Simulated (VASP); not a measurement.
Here is a VASP 6.6.1 calculation.

File INCAR:

```
SYSTEM = NbAl2N3
PREC = Accurate
ENCUT = 600
EDIFF = 1E-7
ISMEAR = 0
SIGMA = 0.15
LREAL = .False.
LASPH = .True.
NELM = 120
ALGO = Normal
ISIF = 3
LWAVE = .False.
LCHARG = .False.
GGA = PE
IBRION = 2
NSW = 36
EDIFFG = -0.08
GGA_COMPAT = .False.
NELMIN = 4
```

The input KPOINTS:

```
regular mesh
0
Gamma
  4 4 2
  0 0 0
```

File POSCAR:

```
NbAl2N3
1.0
    3.5456932400      0.0000000000      0.0000000000
   -1.7728466200      3.0706604200      0.0000000000
    0.0000000000      0.0000000000      6.9992842900
Al Nb N
2 1 3
Direct
    0.3333333300      0.6666666700      0.7520078400
    0.3333333300      0.6666666700      0.2479921600
    0.6666666700      0.3333333300      0.5000000000
    0.6666666700      0.3333333300      0.0000000000
    0.0000000000      0.0000000000      0.5000000000
    0.0000000000      0.0000000000      0.0000000000
```

Potentials or basis: VASP PAW PBE potentials, release 64 (Al, Nb_sv, N).

Launch:

```console
$ cat potpaw_PBE.64/Al/POTCAR potpaw_PBE.64/Nb_sv/POTCAR potpaw_PBE.64/N/POTCAR > POTCAR
$ mpirun -np 1 vasp_std > vasp.out
```

(1) Predict the band gap on the k mesh.

(2) Predict the space group after relaxing (to 0.1 Å).

(3) Predict the relaxed volume.

(4) Predict the relaxed cell.

Answers

(1) zero (bands 17 and 18 overlap by 0.62 eV).

(2) P-6m2 (No. 187).

(3) 12.57 Å³/atom.

(4) a = 3.454 Å, b = 3.454 Å, c = 7.298 Å, α = 90.00°, β = 90.00°, γ = 120.00°.

Caveat: the k points lie up to 0.53 Å⁻¹ apart in the final cell, too coarse for converged energies and pressures of a metal.

The PBE cell relaxation behind this (6 atoms in its input) needed 5.3 min of wall time on one MPI rank of Intel Xeon 8481C. The host was shared with other jobs, which can slow a run.
